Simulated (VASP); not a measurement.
Set up this calculation in VASP 6.6.1, as the native input.

```
Task                   : single point
Functional             : PBE
Potentials or basis    : VASP PAW PBE potentials, release 64 (Te, W_sv, Cl)
Cutoff                 : 520 eV
k mesh                 : 4 × 4 × 2
Occupations            : gaussian, width 0.1 eV
Spin                   : no spin polarisation
Dipole correction      : no
Further INCAR settings : ALGO = Normal; EDIFF = 1e-06; NBANDS = 32
```

The structure of Te3WCl2 lies in POSCAR:

```
Te3WCl2
1.0
    5.1001005500      0.0000000000      0.0000000000
    0.0000000000      5.1001005500      0.0000000000
    0.0000000000      0.0000000000      7.6406355700
Te W Cl
3 1 2
Direct
    0.5000000000      0.0000000000      0.5000000000
    0.0000000000      0.5000000000      0.5000000000
    0.5000000000      0.5000000000      0.5000000000
    0.0000000000      0.0000000000      0.5000000000
    0.0000000000      0.0000000000      0.7352392100
    0.0000000000      0.0000000000      0.2647607900
```

The cell was generated, and may not be a known phase.

The input as run:

INCAR

```
PREC = Accurate ; ENCUT = 520
EDIFF = 1E-6 ; ISMEAR = 0
SIGMA = 0.1 ; LREAL = False
LASPH = True ; NELM = 60
ALGO = Normal ; ISIF = 2
LWAVE = False ; LCHARG = False
GGA = PE ; NBANDS = 32
```

KPOINTS

```
Automatic mesh
0
Gamma
  4 4 2
```

Potentials or basis: VASP PAW PBE potentials, release 64 (Te, W_sv, Cl).

The run is started by

```sh
$ cat potpaw_PBE.64/Te/POTCAR potpaw_PBE.64/W_sv/POTCAR potpaw_PBE.64/Cl/POTCAR > POTCAR
$ mpirun -np 1 vasp_std > vasp.out
```

Results of the run:

```yaml
Pressure: 49.7 GPa
Largest_force: 25.597 eV/Å
Band_gap_on_the_k_mesh: zero (bands 23 and 24 overlap by 0.46 eV)
```

Caveat: the k points lie up to 0.41 Å⁻¹ apart; spin-orbit coupling is left out, which moves the levels of the heavy elements; this functional lacks dispersion, which binds layers or chains, so the pressure and a relaxed spacing across them are unreliable; forces of over 1 eV/Å act on the atoms, so gaps and moduli don't describe the material at rest.

It took 55 s on 1 thread of Intel(R) Xeon(R) 6975P-C (Granite Rapids) (shared host), peak memory 0.32 GiB.
